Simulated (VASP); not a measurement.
Wanted: the native input for a VASP 6.6.1 run.

| Item | Value |
| --- | --- |
| Task | single point |
| Functional | PBE |
| Dispersion | D3(BJ) |
| Potentials or basis | VASP PAW PBE potentials, release 64 (As_d) |
| Cutoff | 400 eV |
| k mesh | 9 × 9 × 1 |
| Occupations | gaussian, width 0.05 eV |
| Spin | no spin polarisation |
| Dipole correction | yes |
| Further INCAR settings | ALGO = Normal; EDIFF = 1e-06; NBANDS = 38; NELMDL = -8 |

The structure of As lies in POSCAR:

```
As
1.0
    3.5713375816      0.0000000000      0.0000000000
   -1.7856687908      3.0928690711      0.0000000000
    0.0000000000      0.0000000000     20.2952790253
As
4
Direct
    0.3333333333      0.6666666667      0.2905565536
    0.6666666667      0.3333333334      0.2217264416
    0.3333333333      1.1666666666      0.5311905183
    0.6666666667      0.8333333334      0.4623604341
```

This cell differs from its parent crystal: layers slid over each other, then relaxed in part.

One way to write it, as run:

INCAR

```
SYSTEM = As
PREC = Accurate
ENCUT = 400
EDIFF = 1E-6
ISMEAR = 0
SIGMA = 0.05
LREAL = .FALSE.
LASPH = .TRUE.
NELM = 120
ALGO = Normal
ISIF = 2
LWAVE = .FALSE.
LCHARG = .FALSE.
LDIPOL = .TRUE.
IDIPOL = 3
DIPOL = 0.5 0.5 0.376
GGA = PE
IVDW = 12
NBANDS = 38
GGA_COMPAT = .FALSE.
NELMDL = -8
```

KPOINTS

```
Automatic mesh
0
G
  9 9 1
  0 0 0
```

Potentials or basis: VASP PAW PBE potentials, release 64 (As_d).

The run is started by

```bash
$ cat potpaw_PBE.64/As_d/POTCAR > POTCAR
$ mpirun -np 1 vasp_std > vasp.out
```

It gave:

- Largest force: 0.043 eV/Å
- Band gap on the k mesh: 1.07 eV (least direct gap 1.67 eV)
- Dispersion energy per atom: -0.265 eV

Caveat: the cell differs from its parent crystal (layers slid over each other, then relaxed in part).

It took 88 s on 1 thread of Intel(R) Xeon(R) 6975P-C (Granite Rapids), on a shared host, peak memory 0.32 GiB.
